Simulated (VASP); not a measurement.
# Os (P6_3/mmc) in VASP: notebook

Runs on Os. Level: revPBE. Tasks: single point.

Everything below comes from runs of VASP 6.6.1. Logs are shortened: lines on timing, memory, paths and dates and some standing lists are left out, and cuts for length are marked.

## 1. The cell of the first run

It takes space group P6_3/mmc (No. 194, hexagonal). The conventional cell has a = 2.687 Å, b = 2.687 Å, c = 4.234 Å, α = 90.00°, β = 90.00°, γ = 120.00°. Within 3.5 Å of Os (site symmetry -6m2) lie 12 Os at 2.62 to 2.69 Å.

## 2. Single point, revPBE (13.24 Å³/atom)

Contents of INCAR:

```
PREC = Accurate
ENCUT = 520
EDIFF = 1E-6
ISMEAR = -1
SIGMA = 0.1
LREAL = False
LASPH = True
NELM = 100
ALGO = Normal
ISIF = 2
LWAVE = False
LCHARG = False
GGA = RE
NBANDS = 15
```

Contents of KPOINTS:

```
regular mesh
0
Gamma
  21 21 12
```

Contents of POSCAR:

```
Os
1.0
    2.6869644314      0.0000000000      0.0000000000
   -1.3434822157      2.3269794566      0.0000000000
    0.0000000000      0.0000000000      4.2335289286
Os
2
Direct
    0.3333333333      0.6666666667      0.2500000000
    0.6666666667      0.3333333333      0.7500000000
```

Potentials or basis: VASP PAW PBE potentials, release 64 (Os).

Launch:

```bash
$ cat potpaw_PBE.64/Os/POTCAR > POTCAR
$ mpirun -np 1 vasp_std > vasp.out
```

OUTCAR:

```text
PREC = Accurate
   ENCUT = 520
   EDIFF = 1E-6
   ISMEAR = -1
   LREAL = False
   LASPH = True
   NELM = 100
   ISIF = 2
   GGA = RE

 ion  position               nearest neighbor table
   1  0.333  0.667  0.250-   2 2.62   2 2.62   2 2.62   2 2.62   2 2.62   2 2.62
   2  0.667  0.333  0.750-   1 2.62   1 2.62   1 2.62   1 2.62   1 2.62   1 2.62

  LATTYP: Found a hexagonal cell.
 ALAT       =     2.6869644314
 C/A-ratio  =     1.5755805619

  Lattice vectors:

 A1 = (   2.6869644314,   0.0000000000,   0.0000000000)
 A2 = (  -1.3434822157,   2.3269794566,   0.0000000000)
 A3 = (   0.0000000000,   0.0000000000,   4.2335289286)

Analysis of symmetry for initial positions (statically):
=====================================================================
 Subroutine PRICEL returns:
 Original cell was already a primitive cell.

 Routine SETGRP: Setting up the symmetry group for a
 hexagonal supercell.

 Subroutine GETGRP returns: Found 24 space group operations
 (whereof 12 operations were pure point group operations)
 out of a pool of 24 trial point group operations.

The static configuration has the point symmetry D_3d.
 The point group associated with its full space group is D_6h.

Analysis of symmetry for dynamics (positions and initial velocities):
=====================================================================
 Subroutine PRICEL returns:
 Original cell was already a primitive cell.

 Routine SETGRP: Setting up the symmetry group for a
 hexagonal supercell.

 Subroutine GETGRP returns: Found 24 space group operations
 (whereof 12 operations were pure point group operations)
 out of a pool of 24 trial point group operations.

The dynamic configuration has the point symmetry D_3d.
 The point group associated with its full space group is D_6h.

 Subroutine INISYM returns: Found 24 space group operations
 (whereof 12 operations are pure point group operations),
 and found     1 'primitive' translations

----------------------------------------------------------------------------------------

                                     Primitive cell

  volume of cell :      26.4702

  direct lattice vectors                    reciprocal lattice vectors
     2.686964431  0.000000000  0.000000000     0.372167189  0.214870827  0.000000000
    -1.343482216  2.326979457  0.000000000     0.000000000  0.429741654  0.000000000
     0.000000000  0.000000000  4.233528929     0.000000000  0.000000000  0.236209559

  length of vectors
     2.686964431  2.686964431  4.233528929     0.429741654  0.429741654  0.236209559

  position of ions in fractional coordinates (direct lattice)
     0.333333333  0.666666667  0.250000000
     0.666666667  0.333333333  0.750000000

  ion indices of the primitive-cell ions
   primitive index   ion index
                 1           1
                 2           2

----------------------------------------------------------------------------------------

 KPOINTS: regular mesh

Automatic generation of k-mesh.
 Grid dimensions read from file:
 generate k-points for:   21   21   12

 Generating k-lattice:

  Cartesian coordinates                     Fractional coordinates (reciprocal lattice)
     0.017722247  0.010231944  0.000000000     0.047619048  0.000000000  0.000000000
     0.000000000  0.020463888  0.000000000     0.000000000  0.047619048  0.000000000
     0.000000000  0.000000000  0.019684130     0.000000000  0.000000000  0.083333333

  Length of vectors
     0.020463888  0.020463888  0.019684130

  Shift w.r.t. Gamma in fractional coordinates (k-lattice)
     0.000000000  0.000000000  0.000000000

 Subroutine IBZKPT returns following result:
 ===========================================

 Found    336 irreducible k-points:

 Following reciprocal coordinates:
            Coordinates               Weight
  0.000000  0.000000  0.000000      1.000000
  0.047619  0.000000  0.000000      6.000000
  0.095238  0.000000  0.000000      6.000000
  0.142857  0.000000  0.000000      6.000000
  0.190476  0.000000  0.000000      6.000000
  0.238095  0.000000  0.000000      6.000000
[... 16 lines left out ...]
  0.142857  0.095238  0.000000     12.000000
  0.190476  0.095238  0.000000     12.000000
 [... further k-points ...]
   k-points           NKPTS =    336   k-points in BZ     NKDIM =    336   number of bands    NBANDS=     15
   number of dos      NEDOS =    301   number of ions     NIONS =      2
   total plane-waves  NPLWV =  12800
   dimension x,y,z NGX =    20 NGY =   20 NGZ =   32
   dimension x,y,z NGXF=    40 NGYF=   40 NGZF=   64
   ions per type =               2
   NGX,Y,Z   is equivalent  to a cutoff of  12.37, 12.37, 12.57 a.u.
   NGXF,Y,Z  is equivalent  to a cutoff of  24.75, 24.75, 25.13 a.u.
 SYSTEM =  unknown system
   PREC   = accura    normal or accurate (medium, high low for compatibility)
   ISTART =      0    job   : 0-new  1-cont  2-samecut
   ICHARG =      2    charge: 1-file 2-atom 10-const
   ISPIN  =      1    spin polarized calculation?
   LNONCOLLINEAR =      F non collinear calculations
   LSORBIT =      F    spin-orbit coupling
   LASPH  =      T    aspherical Exc in radial PAW
   ENCUT  =  520.0 eV  38.22 Ry    6.18 a.u.   5.00  5.00  7.87*2*pi/ulx,y,z
   NELM   =    100;   NELMIN=  2; NELMDL= -5     # of ELM steps
   EDIFF  = 0.1E-05   stopping-criterion for ELM
   LREAL  =      F    real-space projection
   EDIFFG = 0.1E-04   stopping-criterion for IOM
   NSW    =      0    number of steps for IOM
   IBRION =     -1    ionic relax: 0-MD 1-quasi-New 2-CG
   NFREE  =      0    steps in history (QN), initial steepest desc. (CG)
   ISIF   =      2    stress and relaxation
   ISYM   =      2    0-nonsym 1-usesym 2-fastsym
   POTIM  = 0.5000    time-step for ionic-motion
   TEBEG  =    0.0;   TEEND  =   0.0 temperature during run
   PSTRESS=    0.0 pullay stress
   NELECT =      16.0000    total number of electrons
   NUPDOWN=      -1.0000    fix difference up-down
   EMIN   =  10.00;   EMAX   =-10.00  energy-range for DOS
   EFERMI =   0.00;   METHOD = LEGACY
   ISMEAR =    -1;   SIGMA  =   0.10  broadening in eV -4-tet -1-fermi 0-gaus
   EFERMI_NEDOS =   21; number of points for ismear=-14 and -15
   IALGO  =     38    algorithm
   IMIX   =      4    mixing-type and parameters
     AMIX     =   0.40;   BMIX     =  1.00
     AMIX_MAG =   1.60;   BMIX_MAG =  1.00
  volume/ion in A,a.u.               =      13.24        89.31
  Fermi-wavevector in a.u.,A,eV,Ry     =   1.384190  2.615741 26.068531  1.915983
  Thomas-Fermi vector in A             =   2.508718
   LORBIT       =      0    0 simple, 1 ext, 2 COOP (PROOUT), +10 PAW based schemes
   GGA     = RE    functional components
   LHFCALC =     F    Hartree Fock is set to
   AEXX    =    0.0000 exact exchange contribution
   IVDW    =     0    specifies the selected vdW correction
   LEPSILON=     F    determine dielectric tensor
   LRPA    =     F    only Hartree local field effects (RPA)
 non-spin polarized calculation
  energy-cutoff  :      520.00
  volume of cell :       26.47
 maximum number of plane-waves:       732
 NGX is ok and might be reduce to    20

 number of electron      16.0000000 magnetization

 Free energy of the ion-electron system (eV)
  ---------------------------------------------------
  ext. energy  EPLUGINS =         0.00000000
  ---------------------------------------------------
  free energy    TOTEN  =       -21.21996571 eV

  energy without entropy =      -21.18162216  energy(sigma->0) =      -21.20079394

 E-fermi :  10.4148     XC(G=0): -14.3623

 val. band max:       10.4145368465   @ k =   0.4762   0.0000   0.2500
 cond. band min:      10.4187168507   @ k =   0.4286   0.0000   0.3333
 fundamental gap:      0.0041800042
 Fermi energy:        10.4148056307

 k-point     1 :       0.0000    0.0000    0.0000
  band No.  band energies     occupation
      1      -1.0612      2.00000
      2       2.0500      2.00000
      3       7.0572      2.00000
      4       7.0572      2.00000
      5       7.3823      2.00000
      6       7.9887      2.00000
      7       7.9887      2.00000
      8       8.6677      2.00000
      9       8.6677      2.00000
     10      10.4563      0.79533
     11      12.2156      0.00000
     12      12.2156      0.00000
     13      20.1857      0.00000
     14      24.3461      0.00000
     15      27.2011      0.00000

 k-point     2 :       0.0476    0.0000    0.0000
  band No.  band energies     occupation
      1      -0.9629      2.00000
      2       2.1378      2.00000
      3       6.8133      2.00000
      4       7.1446      2.00000
      5       7.5976      2.00000
      6       7.9265      2.00000
      7       8.0706      2.00000
      8       8.5509      2.00000
      9       8.5940      2.00000
     10       9.9317      1.98418
     11      12.2694      0.00000
     12      12.8802      0.00000
     13      20.1851      0.00000
     14      24.5578      0.00000
     15      27.3316      0.00000

 k-point     3 :       0.0952    0.0000    0.0000
  band No.  band energies     occupation
      1      -0.6743      2.00000
      2       2.3882      2.00000
      3       6.4260      2.00000
      4       7.4044      2.00000
      5       7.7270      2.00000
      6       7.9556      2.00000
      7       8.1019      2.00000
      8       8.3134      2.00000
      9       8.3930      2.00000
     10       9.2564      1.99998
     11      12.4116      0.00000
     12      14.0785      0.00000
     13      20.1663      0.00000
     14      25.1578      0.00000
     15      27.6910      0.00000
[... 343 lines left out ...]
 k-point    23 :       0.1429    0.0952    0.0000
  band No.  band energies     occupation
      1       0.6344      2.00000
      2       3.3686      2.00000
      3       5.4442      2.00000
      4       6.2364      2.00000
      5       7.2285      2.00000
      6       7.3812      2.00000
      7       8.7078      2.00000
      8       8.7358      2.00000
      9       8.7668      2.00000
     10       9.7005      1.99842
     11      12.7683      0.00000
     12      17.3030      0.00000
     13      19.8988      0.00000
     14      26.6974      0.00000
     15      28.0847      0.00000

 k-point    24 :       0.1905    0.0952    0.0000
  band No.  band energies     occupation
      1       1.2993      2.00000
      2       3.6412      2.00000
      3       5.2726      2.00000
      4       5.4932      2.00000
      5       7.0989      2.00000
      6       7.1341      2.00000
      7       8.5138      2.00000
      8       9.1589      1.99999
      9       9.5195      1.99974
     10      10.4576      0.78928
     11      12.8978      0.00000
     12      18.5943      0.00000
     13      19.7232      0.00000
     14      25.5375      0.00000
     15      26.8081      0.00000

 [... further k-points ...]
[... 5 lines left out ...]
  --------------------------------------------------------------------------------------
  -------------------------------------------------------------------------------------
  Total        6.3926290      6.3926290      7.0139409      0.0000000     -0.0000000      0.0000000
  in kB      386.9306060    386.9306060    424.5371338      0.0000000     -0.0000000      0.0000000
  external PRESSURE =     399.4661153 kB  Pullay stress =       0.0000000 kB

 VOLUME and BASIS-vectors are now :
 -----------------------------------------------------------------------------
  energy-cutoff  :      520.00
  volume of cell :       26.47
      direct lattice vectors                 reciprocal lattice vectors
     2.686964431  0.000000000  0.000000000     0.372167189  0.214870827  0.000000000
    -1.343482216  2.326979457  0.000000000     0.000000000  0.429741654  0.000000000
     0.000000000  0.000000000  4.233528929     0.000000000  0.000000000  0.236209559

 POSITION                                       TOTAL-FORCE (eV/Angst)
 -----------------------------------------------------------------------------------
     -0.00000      1.55132      1.05838         0.000000      0.000000      0.000000
      1.34348      0.77566      3.17515        -0.000000     -0.000000      0.000000
 -----------------------------------------------------------------------------------
    total drift:                                0.000000     -0.000000     -0.000000

  FREE ENERGIE OF THE ION-ELECTRON SYSTEM (eV)
  ---------------------------------------------------
  free  energy   TOTEN  =       -21.2199657126 eV

  energy  without entropy=      -21.1816221602  energy(sigma->0) =      -21.20079394
```

It took 40 s on 1 thread of Intel Xeon 6975P-C (Granite Rapids), shared host; peak memory 0.23 GiB.

Results:

* Free energy: -21.2200 eV
* Pressure: 39.9 GPa
* Band gap on the k mesh: zero (bands 8 and 9 overlap by 4.26 eV)

Stress tensor (GPa, compression positive):
```
38.69  0.00  0.00
 0.00 38.69  0.00
 0.00  0.00 42.45
```

Levels at points of the mesh, in eV from the Fermi level:
```csv
k point,band 4,band 5,band 6,band 7,band 8,band 9,band 10,band 11,band 12,band 13
"(0.00, 0.00, 0.00)",-3.36,-3.03,-2.43,-2.43,-1.75,-1.75,0.04,1.80,1.80,9.77
"(0.00, 0.00, 0.50)",-3.85,-3.57,-3.57,-3.57,-3.57,0.96,0.96,0.96,0.96,13.67
```

Caveat: the cell stands under pressure; the PAW data sets were made with another functional, which shifts forces and pressure a little; spin-orbit coupling is left out, which moves the levels of the heavy elements.

## 3. Single point, revPBE (13.81 Å³/atom)

This run uses another cell than the first one, of 13.81 Å³/atom.

Contents of INCAR:

```
  PREC = Accurate
  ENCUT = 520
  EDIFF = 1E-6
  ISMEAR = -1
  SIGMA = 0.1
  LREAL = F
  LASPH = T
  NELM = 80
  ALGO = Normal
  ISIF = 2
  LWAVE = F
  LCHARG = F
  GGA = RE
  NBANDS = 15
```

Contents of KPOINTS:

```
Automatic mesh
0
Gamma
  21 21 12
```

Contents of POSCAR:

```
Os
1.0
    2.7253548243      0.0000000000      0.0000000000
   -1.3626774121      2.3602265122      0.0000000000
    0.0000000000      0.0000000000      4.2940160854
Os
2
Direct
    0.3333333333      0.6666666667      0.2500000000
    0.6666666667      0.3333333333      0.7500000000
```

Potentials or basis: VASP PAW PBE potentials, release 64 (Os).

Launch:

```bash
$ cat potpaw_PBE.64/Os/POTCAR > POTCAR
$ mpirun -np 1 vasp_std > vasp.out
```

Wall time 43 s (1 thread of Intel Xeon 6975P-C (Granite Rapids), shared host); peak memory 0.23 GiB.

Results (log left out):

- Free energy: -21.4237 eV
- Pressure: 17.4 GPa
- Band gap on the k mesh: zero (bands 8 and 9 overlap by 3.97 eV)

Stress tensor (GPa, compression positive):
```
16.73  0.00  0.00
 0.00 16.73  0.00
 0.00  0.00 18.81
```

Levels at points of the mesh, in eV from the Fermi level:
```
           k point  band 5  band 6  band 7  band 8  band 9  band 10  band 11  band 12
(0.00, 0.00, 0.00)   -2.84   -2.28   -2.28   -1.64   -1.64     0.03     1.69     1.69
(0.00, 0.00, 0.50)   -3.35   -3.35   -3.35   -3.35    0.89     0.89     0.89     0.89
```

Caveat: the cell stands under pressure; the PAW data sets were made with another functional, which shifts forces and pressure a little; spin-orbit coupling is left out, which moves the levels of the heavy elements.

## 4. Single point, revPBE

This run uses another cell than the first one, of 14.39 Å³/atom.

Contents of INCAR:

```
PREC = Accurate
ENCUT = 520
EDIFF = 1E-6
ISMEAR = -1
SIGMA = 0.1
LREAL = False
LASPH = True
NELM = 80
ALGO = Normal
ISIF = 2
LWAVE = False
LCHARG = False
GGA = RE
NBANDS = 15
```

KPOINTS is that of step 3.

Contents of POSCAR:

```
Os
1.0
    2.7626930918      0.0000000000      0.0000000000
   -1.3813465459      2.3925624004      0.0000000000
    0.0000000000      0.0000000000      4.3528455339
Os
2
Direct
    0.3333333333      0.6666666667      0.2500000000
    0.6666666667      0.3333333333      0.7500000000
```

Launch:

```bash
$ cat potpaw_PBE.64/Os/POTCAR > POTCAR
$ mpirun -np 1 vasp_std > vasp.out
```

Wall time 46 s (1 thread of Intel Xeon 6975P-C (Granite Rapids), shared host); peak memory 0.25 GiB.

It converged, with:

```
Free energy            : -21.4836 eV
Pressure               : -0.3 GPa
Band gap on the k mesh : zero (bands 8 and 9 overlap by 3.71 eV)
```

Stress tensor (GPa, compression positive):
```
-0.58  0.00  0.00
 0.00 -0.58  0.00
 0.00  0.00  0.16
```

Levels at points of the mesh, in eV from the Fermi level:
```csv
k point,band 6,band 7,band 8,band 9,band 10,band 11
"(0.00, 0.00, 0.00)",-2.14,-2.14,-1.55,-1.55,0.03,1.59
"(0.00, 0.00, 0.50)",-3.15,-3.15,-3.15,0.83,0.83,0.83
```

Caveat: the PAW data sets were made with another functional, which shifts forces and pressure a little; spin-orbit coupling is left out, which moves the levels of the heavy elements.

## 5. Single point, revPBE (14.39 Å³/atom)

This run uses another cell than the first one, of 14.39 Å³/atom.

Contents of INCAR:

```
SYSTEM = Os
PREC = Accurate ; ENCUT = 520
EDIFF = 1E-6 ; ISMEAR = -1
SIGMA = 0.1 ; LREAL = .False.
LASPH = .True. ; NELM = 100
ALGO = Normal ; ISIF = 2
LWAVE = .False. ; LCHARG = .False.
GGA = RE ; NBANDS = 15
```

Contents of KPOINTS:

```
regular mesh
0
Gamma
  21 21 12
  0 0 0
```

POSCAR is that of step 4.

Launch:

```bash
$ cat potpaw_PBE.64/Os/POTCAR > POTCAR
$ mpirun -np 1 vasp_std > vasp.out
```

Run time: 45 s. Hardware: 1 thread of Intel Xeon 6975P-C (Granite Rapids), shared host; peak memory 0.25 GiB.

It converged, with:

```
Free energy            : -21.4836 eV
Pressure               : -0.3 GPa
Band gap on the k mesh : zero (bands 8 and 9 overlap by 3.71 eV)
```

Stress tensor (GPa, compression positive):
```
-0.58  0.00  0.00
 0.00 -0.58  0.00
 0.00  0.00  0.16
```

Levels at points of the mesh, in eV from the Fermi level:
```tsv
k point	band 4	band 5	band 6	band 7	band 8	band 9	band 10	band 11	band 12	band 13
(0.00, 0.00, 0.00)	-2.95	-2.68	-2.14	-2.14	-1.55	-1.55	0.03	1.59	1.59	8.77
(0.00, 0.00, 0.50)	-3.45	-3.15	-3.15	-3.15	-3.15	0.83	0.83	0.83	0.83	13.68
```

Caveat: the PAW data sets were made with another functional, which shifts forces and pressure a little; spin-orbit coupling is left out, which moves the levels of the heavy elements.

## 6. The runs side by side

```tsv
cell	gap on the mesh (eV)	pressure (GPa)
a = 2.687, b = 2.687, c = 4.234 Å, angles 90.0, 90.0, 120.0°, 2 atoms	none	39.9
a = 2.725, b = 2.725, c = 4.294 Å, angles 90.0, 90.0, 120.0°, 2 atoms	none	17.4
a = 2.763, b = 2.763, c = 4.353 Å, angles 90.0, 90.0, 120.0°, 2 atoms	none	-0.3
```

Alike in all rows: task single point; level revPBE; potentials or basis VASP PAW PBE potentials, release 64 (Os); no spin polarisation; k mesh 21 × 21 × 12; cutoff (eV) 520; smearing fermi-dirac 0.1 eV.

Caveats: the PAW data sets were made with another functional, which shifts forces and pressure a little; spin-orbit coupling is left out, which moves the levels of the heavy elements; the cell stands under pressure (at least some runs).

Total energies depend on the potentials used, so only differences within one code and one set of settings carry meaning.
